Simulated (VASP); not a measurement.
Write the native input for VASP 6.6.1 that does the following.

| Quantity | Value |
| --- | --- |
| Task | single point |
| Functional | PBEsol |
| Potentials or basis | VASP PAW PBE potentials, release 64 (Sn_d, Se) |
| Cutoff | 400 eV |
| k mesh | 10 × 10 × 1 |
| Occupations | fermi-dirac, width 0.02 eV |
| Spin | no spin polarisation |
| Dipole correction | no |
| Further INCAR settings | ALGO = Normal; EDIFF = 1e-06; NBANDS = 20; NELMDL = -8 |

The structure of SnSe2 lies in POSCAR:

```
SnSe2
1.0
    3.8110000000      0.0000000000      0.0000000000
   -1.9055000000      3.3004228138      0.0000000000
    0.0000000000      0.0000000000     18.0557280000
Sn Se
1 2
Direct
    0.0000000000      0.0000000000      0.5000000000
    0.6666666700      0.3333333300      0.4159344909
    0.3333333300      0.6666666700      0.5846193500
```

One way to write it, as run:

INCAR

```
SYSTEM = SnSe2
ALGO = Normal
EDIFF = 1E-6
ENCUT = 400
GGA = PS
GGA_COMPAT = .FALSE.
ISIF = 2
ISMEAR = -1
LASPH = .TRUE.
LCHARG = .FALSE.
LREAL = .FALSE.
LWAVE = .FALSE.
NBANDS = 20
NELM = 120
NELMDL = -8
PREC = Accurate
SIGMA = 0.02
```

KPOINTS

```
k-points
0
G
  10 10 1
  0 0 0
```

Potentials or basis: VASP PAW PBE potentials, release 64 (Sn_d, Se).

Launch:

```bash
$ cat potpaw_PBE.64/Sn_d/POTCAR potpaw_PBE.64/Se/POTCAR > POTCAR
$ mpirun -np 1 vasp_std > vasp.out
```

Results of the run:

* Largest force: 0.686 eV/Å
* Band gap on the k mesh: 0.93 eV (least direct gap 1.21 eV)

Caveat: there is no dipole correction, which matters where the two faces differ; the PAW data sets were made with another functional, which shifts forces and pressure a little; spin-orbit coupling is left out, which moves the levels of the heavy elements.

Run time: 81 s on 1 thread of Intel(R) Xeon(R) Processor (Emerald Rapids) (shared host), peak memory 0.29 GiB.
